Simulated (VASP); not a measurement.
# Cu2IBr (R-3m) in VASP: notebook

Runs on Cu2IBr. Level: PBE. Tasks: single point.

All numbers are computed with VASP 6.6.1; they aren't measurements. Logs are shortened: lines on timing, memory, paths and dates and some standing lists are left out, and cuts for length are marked.

## 1. The cell of the first run

Symmetry: R-3m, No. 166, trigonal system. The conventional cell has a = 3.937 Å, b = 3.937 Å, c = 19.163 Å, α = 90.00°, β = 90.00°, γ = 120.00°. Within 3.6 Å of Cu (site symmetry 3m) lie 3 Br at 2.77 Å and 3 I at 2.79 Å. Within 3.7 Å of I (site symmetry -3m) lie 6 Cu at 2.79 Å. Within 3.6 Å of Br (site symmetry -3m) lie 6 Cu at 2.77 Å.

## 2. Single point, PBE

Input file INCAR:

```
SYSTEM = Cu2IBr
ALGO = Normal ; EDIFF = 1E-6
ENCUT = 600 ; GGA = PE
GGA_COMPAT = .False. ; ISIF = 2
ISMEAR = 0 ; LASPH = .True.
LCHARG = .False. ; LREAL = .False.
LWAVE = .False. ; NBANDS = 26
NELM = 120 ; PREC = Accurate
SIGMA = 0.01
```

Input file KPOINTS:

```
k-points
0
Gamma
  5 5 5
  0 0 0
```

Input file POSCAR:

```
Cu2IBr
1.0
    1.9685310000      1.1365320000      6.3876250000
   -1.9685310000      1.1365320000      6.3876250000
    0.0000000000     -2.2730640000      6.3876250000
Cu I Br
2 1 1
Direct
    0.7509690000      0.7509690000      0.7509690000
    0.2490310000      0.2490310000      0.2490310000
    0.0000000000      0.0000000000      0.0000000000
    0.5000000000      0.5000000000      0.5000000000
```

Potentials or basis: VASP PAW PBE potentials, release 64 (Cu, I, Br).

Command:

```console
$ cat potpaw_PBE.64/Cu/POTCAR potpaw_PBE.64/I/POTCAR potpaw_PBE.64/Br/POTCAR > POTCAR
$ mpirun -np 1 vasp_std > vasp.out
```

OUTCAR:

```text
SYSTEM = Cu2IBr
   EDIFF = 1E-6
   ENCUT = 600
   GGA = PE
   ISIF = 2
   ISMEAR = 0
   LASPH = .True.
   LREAL = .False.
   NELM = 120
   PREC = Accurate

 ion  position               nearest neighbor table
   1  0.751  0.751  0.751-   4 2.77   4 2.77   4 2.77   3 2.79   3 2.79   3 2.79
   2  0.249  0.249  0.249-   4 2.77   4 2.77   4 2.77   3 2.79   3 2.79   3 2.79
   3  0.000  0.000  0.000-   1 2.79   1 2.79   2 2.79   2 2.79   1 2.79   2 2.79
   4  0.500  0.500  0.500-   2 2.77   2 2.77   1 2.77   1 2.77   2 2.77   1 2.77

  LATTYP: Found a trigonal (rhomboedric) cell.
 ALAT       =     6.7800127157
 COS(alpha) =     0.8314015614

  Lattice vectors:

 A1 = (   1.9685310000,   1.1365320000,   6.3876250000)
 A2 = (  -1.9685310000,   1.1365320000,   6.3876250000)
 A3 = (   0.0000000000,  -2.2730640000,   6.3876250000)

Analysis of symmetry for initial positions (statically):
=====================================================================
 Subroutine PRICEL returns:
 Original cell was already a primitive cell.

 Routine SETGRP: Setting up the symmetry group for a
 trigonal (rhombohedral) supercell.

 Subroutine GETGRP returns: Found 12 space group operations
 (whereof 12 operations were pure point group operations)
 out of a pool of 12 trial point group operations.

The static configuration has the point symmetry D_3d.

Analysis of symmetry for dynamics (positions and initial velocities):
=====================================================================
 Subroutine PRICEL returns:
 Original cell was already a primitive cell.

 Routine SETGRP: Setting up the symmetry group for a
 trigonal (rhombohedral) supercell.

 Subroutine GETGRP returns: Found 12 space group operations
 (whereof 12 operations were pure point group operations)
 out of a pool of 12 trial point group operations.

The dynamic configuration has the point symmetry D_3d.

 Subroutine INISYM returns: Found 12 space group operations
 (whereof 12 operations are pure point group operations),
 and found     1 'primitive' translations

----------------------------------------------------------------------------------------

                                     Primitive cell

  volume of cell :      85.7461

  direct lattice vectors                    reciprocal lattice vectors
     1.968531000  1.136532000  6.387625000     0.253996508  0.146644940  0.052184236
    -1.968531000  1.136532000  6.387625000    -0.253996508  0.146644940  0.052184236
     0.000000000 -2.273064000  6.387625000     0.000000000 -0.293289880  0.052184236

  length of vectors
     6.780012716  6.780012716  6.780012765     0.297896222  0.297896222  0.297896203

  position of ions in fractional coordinates (direct lattice)
     0.750969000  0.750969000  0.750969000
     0.249031000  0.249031000  0.249031000
     0.000000000  0.000000000  0.000000000
     0.500000000  0.500000000  0.500000000

  ion indices of the primitive-cell ions
   primitive index   ion index
                 1           1
                 2           2
                 3           3
                 4           4

----------------------------------------------------------------------------------------

 KPOINTS: k-points

Automatic generation of k-mesh.
 Grid dimensions read from file:
 generate k-points for:    5    5    5

 Generating k-lattice:

  Cartesian coordinates                     Fractional coordinates (reciprocal lattice)
     0.050799302  0.029328988  0.010436847     0.200000000 -0.000000000  0.000000000
    -0.050799302  0.029328988  0.010436847    -0.000000000  0.200000000  0.000000000
     0.000000000 -0.058657976  0.010436847     0.000000000  0.000000000  0.200000000

  Length of vectors
     0.059579244  0.059579244  0.059579241

  Shift w.r.t. Gamma in fractional coordinates (k-lattice)
     0.000000000  0.000000000  0.000000000

 Subroutine IBZKPT returns following result:
 ===========================================

 Found     19 irreducible k-points:

 Following reciprocal coordinates:
            Coordinates               Weight
  0.000000  0.000000  0.000000      1.000000
  0.200000  0.000000 -0.000000      6.000000
  0.400000  0.000000  0.000000      6.000000
  0.200000  0.200000 -0.000000      6.000000
  0.400000  0.200000 -0.000000     12.000000
 -0.400000  0.200000  0.000000     12.000000
[... 11 lines left out ...]
  0.400000  0.400000  0.400000      2.000000
 -0.400000  0.400000  0.400000      6.000000
   k-points           NKPTS =     19   k-points in BZ     NKDIM =     19   number of bands    NBANDS=     26
   number of dos      NEDOS =    301   number of ions     NIONS =      4
   total plane-waves  NPLWV = 157464
   dimension x,y,z NGX =    54 NGY =   54 NGZ =   54
   dimension x,y,z NGXF=   108 NGYF=  108 NGZF=  108
   ions per type =               2   1   1
   NGX,Y,Z   is equivalent  to a cutoff of  13.24, 13.24, 13.24 a.u.
   NGXF,Y,Z  is equivalent  to a cutoff of  26.48, 26.48, 26.48 a.u.
 SYSTEM =  Cu2IBr
   PREC   = accura    normal or accurate (medium, high low for compatibility)
   ISTART =      0    job   : 0-new  1-cont  2-samecut
   ICHARG =      2    charge: 1-file 2-atom 10-const
   ISPIN  =      1    spin polarized calculation?
   LNONCOLLINEAR =      F non collinear calculations
   LSORBIT =      F    spin-orbit coupling
   LASPH  =      T    aspherical Exc in radial PAW
   ENCUT  =  600.0 eV  44.10 Ry    6.64 a.u.  13.54 13.54 13.54*2*pi/ulx,y,z
   NELM   =    120;   NELMIN=  2; NELMDL= -5     # of ELM steps
   EDIFF  = 0.1E-05   stopping-criterion for ELM
   LREAL  =      F    real-space projection
   EDIFFG = 0.1E-04   stopping-criterion for IOM
   NSW    =      0    number of steps for IOM
   IBRION =     -1    ionic relax: 0-MD 1-quasi-New 2-CG
   NFREE  =      0    steps in history (QN), initial steepest desc. (CG)
   ISIF   =      2    stress and relaxation
   ISYM   =      2    0-nonsym 1-usesym 2-fastsym
   POTIM  = 0.5000    time-step for ionic-motion
   TEBEG  =    0.0;   TEEND  =   0.0 temperature during run
   PSTRESS=    0.0 pullay stress
   NELECT =      36.0000    total number of electrons
   NUPDOWN=      -1.0000    fix difference up-down
   EMIN   =  10.00;   EMAX   =-10.00  energy-range for DOS
   EFERMI =   0.00;   METHOD = LEGACY
   ISMEAR =     0;   SIGMA  =   0.01  broadening in eV -4-tet -1-fermi 0-gaus
   EFERMI_NEDOS =   21; number of points for ismear=-14 and -15
   IALGO  =     38    algorithm
   IMIX   =      4    mixing-type and parameters
     AMIX     =   0.40;   BMIX     =  1.00
     AMIX_MAG =   1.60;   BMIX_MAG =  1.00
  volume/ion in A,a.u.               =      21.44       144.66
  Fermi-wavevector in a.u.,A,eV,Ry     =   1.225850  2.316521 20.445599  1.502709
  Thomas-Fermi vector in A             =   2.360873
   LORBIT       =      0    0 simple, 1 ext, 2 COOP (PROOUT), +10 PAW based schemes
   GGA     = PE    functional components
   LHFCALC =     F    Hartree Fock is set to
   AEXX    =    0.0000 exact exchange contribution
   IVDW    =     0    specifies the selected vdW correction
   LEPSILON=     F    determine dielectric tensor
   LRPA    =     F    only Hartree local field effects (RPA)
 non-spin polarized calculation
 Gauss-broadening in eV      SIGMA  =   0.01
  energy-cutoff  :      600.00
  volume of cell :       85.75
 maximum number of plane-waves:      2887
 NGX is ok and might be reduce to    54

 number of electron      36.0000002 magnetization

 Free energy of the ion-electron system (eV)
  ---------------------------------------------------
  ext. energy  EPLUGINS =         0.00000000
  ---------------------------------------------------
  free energy    TOTEN  =       -10.56015559 eV

  energy without entropy =      -10.56015559  energy(sigma->0) =      -10.56015559

 E-fermi :   5.6403     XC(G=0): -10.1110

 val. band max:        5.5922952787   @ k =   0.0000   0.0000   0.0000
 cond. band min:       5.8038052217   @ k =  -0.4000  -0.4000   0.2000
 fundamental gap:      0.2115099430
 Fermi energy:         5.6403462110

 k-point     1 :       0.0000    0.0000    0.0000
  band No.  band energies     occupation
      1     -10.5153      2.00000
      2      -8.4678      2.00000
      3      -1.0563      2.00000
      4       1.6960      2.00000
      5       1.6960      2.00000
      6       3.2556      2.00000
[... 18 lines left out ...]
     25      13.5358      0.00000
     26      13.6561      0.00000

 k-point     2 :       0.2000    0.0000   -0.0000
  band No.  band energies     occupation
      1     -10.3766      2.00000
      2      -8.2800      2.00000
      3      -0.6072      2.00000
      4       1.1019      2.00000
      5       1.4629      2.00000
      6       1.6568      2.00000
[... 18 lines left out ...]
     25      13.1359      0.00000
     26      13.3313      0.00000

 k-point     3 :       0.4000    0.0000    0.0000
  band No.  band energies     occupation
      1     -10.1407      2.00000
      2      -7.9103      2.00000
      3      -0.2023      2.00000
      4      -0.0581      2.00000
      5       0.6283      2.00000
      6       1.5973      2.00000
[... 18 lines left out ...]
     25      13.1830      0.00000
     26      13.5233      0.00000

 k-point     4 :       0.2000    0.2000   -0.0000
  band No.  band energies     occupation
      1     -10.3721      2.00000
      2      -8.2905      2.00000
      3      -0.5375      2.00000
      4       1.0958      2.00000
      5       1.3710      2.00000
      6       1.6916      2.00000
[... 18 lines left out ...]
     25      12.4763      0.00000
     26      13.2447      0.00000
[... 351 lines left out ...]
      1     -10.1343      2.00000
      2      -7.9159      2.00000
      3      -0.8473      2.00000
      4      -0.0955      2.00000
      5       1.6263      2.00000
      6       1.6268      2.00000
[... 18 lines left out ...]
     25      14.7702      0.00000
     26      15.1592      0.00000

 k-point    18 :       0.4000    0.4000    0.4000
  band No.  band energies     occupation
      1     -10.4641      2.00000
      2      -8.5898      2.00000
      3       0.0185      2.00000
      4       1.1892      2.00000
      5       1.9262      2.00000
      6       1.9262      2.00000
[... 18 lines left out ...]
     25      12.4758      0.00000
     26      12.4758      0.00000

 k-point    19 :      -0.4000    0.4000    0.4000
  band No.  band energies     occupation
      1     -10.3400      2.00000
      2      -8.3657      2.00000
      3       0.1019      2.00000
      4       0.5297      2.00000
      5       1.7213      2.00000
      6       1.8222      2.00000
[... 18 lines left out ...]
     25      11.9751      0.00000
     26      13.4130      0.00000

------------------------ aborting loop because EDIFF is reached ----------------------------------------

  FORCE on cell =-STRESS in cart. coord.  units (eV):
  Direction    XX          YY          ZZ          XY          YZ          ZX
  --------------------------------------------------------------------------------------
  -------------------------------------------------------------------------------------
  Total        0.5400706      0.5400707      0.3509183      0.0000000      0.0000000     -0.0000000
  in kB       10.0912862     10.0912880      6.5569520      0.0000000      0.0000000     -0.0000000
  external PRESSURE =       8.9131754 kB  Pullay stress =       0.0000000 kB

 VOLUME and BASIS-vectors are now :
 -----------------------------------------------------------------------------
  energy-cutoff  :      600.00
  volume of cell :       85.75
      direct lattice vectors                 reciprocal lattice vectors
     1.968531000  1.136532000  6.387625000     0.253996508  0.146644940  0.052184236
    -1.968531000  1.136532000  6.387625000    -0.253996508  0.146644940  0.052184236
     0.000000000 -2.273064000  6.387625000     0.000000000 -0.293289880  0.052184236

 POSITION                                       TOTAL-FORCE (eV/Angst)
 -----------------------------------------------------------------------------------
      0.00000      0.00000     14.39073         0.000000      0.000000      0.033078
      0.00000      0.00000      4.77215         0.000000     -0.000000     -0.033078
      0.00000      0.00000      0.00000         0.000000     -0.000000      0.000000
      0.00000      0.00000      9.58144         0.000000      0.000000      0.000000
 -----------------------------------------------------------------------------------
    total drift:                               -0.000000      0.000000     -0.000000

  FREE ENERGIE OF THE ION-ELECTRON SYSTEM (eV)
  ---------------------------------------------------
  free  energy   TOTEN  =       -10.5601555864 eV

  energy  without entropy=      -10.5601555864  energy(sigma->0) =      -10.56015559
```

It took 2.8 min on 1 thread of Intel Xeon (Emerald Rapids), shared host; peak memory 0.4 GiB.

Results:

```yaml
Free_energy: -10.5602 eV
Pressure: 0.9 GPa
Largest_force: 0.033 eV/Å
Band_gap_on_the_k_mesh: 0.21 eV (least direct gap 0.33 eV)
```

Forces in eV/Å, atoms in the order of the input:
```
Cu   0.000  0.000  0.033
Cu   0.000  0.000 -0.033
I    0.000  0.000  0.000
Br   0.000  0.000  0.000
```

Stress tensor (GPa, compression positive):
```
1.01 0.00 0.00
0.00 1.01 0.00
0.00 0.00 0.66
```

Levels at points of the mesh, in eV from the valence-band top:
| k point | band 14 | band 15 | band 16 | band 17 | band 18 | band 19 | band 20 | band 21 | band 22 | band 23 |
| --- | --- | --- | --- | --- | --- | --- | --- | --- | --- | --- |
| (0.00, 0.00, 0.00) | -1.64 | -1.64 | -1.54 | 0.00 | 0.00 | 0.36 | 2.92 | 4.84 | 4.84 | 6.00 |

Caveat: semilocal functionals underestimate gaps, and a narrow one can read as zero; spin-orbit coupling is left out, which moves the levels of the heavy elements. A k mesh can miss the band edges.

## 3. Single point, PBE

Input file INCAR:

```
ALGO = Normal ; EDIFF = 1E-6
ENCUT = 600 ; GGA = PE
GGA_COMPAT = F ; ISIF = 2
ISMEAR = 0 ; LASPH = T
LCHARG = F ; LREAL = F
LWAVE = F ; NBANDS = 26
NELM = 120 ; PREC = Accurate
SIGMA = 0.01
```

Input file KPOINTS:

```
k-points
0
Gamma
  3 3 3
```

POSCAR is that of step 2.

Potentials or basis: VASP PAW PBE potentials, release 64 (Cu, I, Br).

Command:

```console
$ cat potpaw_PBE.64/Cu/POTCAR potpaw_PBE.64/I/POTCAR potpaw_PBE.64/Br/POTCAR > POTCAR
$ mpirun -np 1 vasp_std > vasp.out
```

Wall time 64 s (1 thread of Intel Xeon 8481C, shared host); peak memory 0.37 GiB.

It converged, with:

| Property | Result |
| --- | --- |
| Free energy | -10.3450 eV |
| Pressure | 1.8 GPa |
| Largest force | 0.054 eV/Å |
| Band gap on the k mesh | 0.36 eV |

Forces in eV/Å, atoms in the order of the input:
```
Cu   0.000  0.000  0.054
Cu   0.000  0.000 -0.054
I    0.000  0.000  0.000
Br   0.000  0.000  0.000
```

Stress tensor (GPa, compression positive):
```
2.28 0.00 0.00
0.00 2.28 0.00
0.00 0.00 0.84
```

Levels at points of the mesh, in eV from the valence-band top:
| k point | band 15 | band 16 | band 17 | band 18 | band 19 | band 20 | band 21 | band 22 |
| --- | --- | --- | --- | --- | --- | --- | --- | --- |
| (0.00, 0.00, 0.00) | -1.67 | -1.58 | 0.00 | 0.00 | 0.36 | 2.92 | 4.84 | 4.84 |

Caveat: the k points lie up to 0.62 Å⁻¹ apart; semilocal functionals underestimate gaps, and a narrow one can read as zero; spin-orbit coupling is left out, which moves the levels of the heavy elements.

## 4. Single point, PBE

Input file INCAR:

```
SYSTEM = Cu2IBr
  ALGO = Normal
  EDIFF = 1E-6
  ENCUT = 600
  GGA = PE
  GGA_COMPAT = .FALSE.
  ISIF = 2
  ISMEAR = 0
  LASPH = .TRUE.
  LCHARG = .FALSE.
  LREAL = .FALSE.
  LWAVE = .FALSE.
  NBANDS = 26
  NELM = 120
  PREC = Accurate
  SIGMA = 0.01
```

Input file KPOINTS:

```
k-points
0
G
  3 3 3
  0 0 0
```

POSCAR is that of step 3.

Command:

```console
$ cat potpaw_PBE.64/Cu/POTCAR potpaw_PBE.64/I/POTCAR potpaw_PBE.64/Br/POTCAR > POTCAR
$ mpirun -np 1 vasp_std > vasp.out
```

Run time: 43 s. Hardware: 1 thread of Intel Xeon 8481C, shared host; peak memory 0.38 GiB.

Results (log left out):

| Item | Value |
| --- | --- |
| Free energy | -10.3450 eV |
| Pressure | 1.8 GPa |
| Largest force | 0.054 eV/Å |
| Band gap on the k mesh | 0.36 eV |

Forces on the atoms (eV/Å):
```
Cu   0.000  0.000  0.054
Cu   0.000  0.000 -0.054
I    0.000  0.000  0.000
Br   0.000  0.000  0.000
```

Stress tensor (GPa, compression positive):
```
2.28 0.00 0.00
0.00 2.28 0.00
0.00 0.00 0.84
```

Levels at points of the mesh, in eV from the valence-band top:
| k point | band 16 | band 17 | band 18 | band 19 | band 20 | band 21 |
| --- | --- | --- | --- | --- | --- | --- |
| (0.00, 0.00, 0.00) | -1.58 | 0.00 | 0.00 | 0.36 | 2.92 | 4.84 |

Caveat: the k points lie up to 0.62 Å⁻¹ apart; semilocal functionals underestimate gaps, and a narrow one can read as zero; spin-orbit coupling is left out, which moves the levels of the heavy elements.
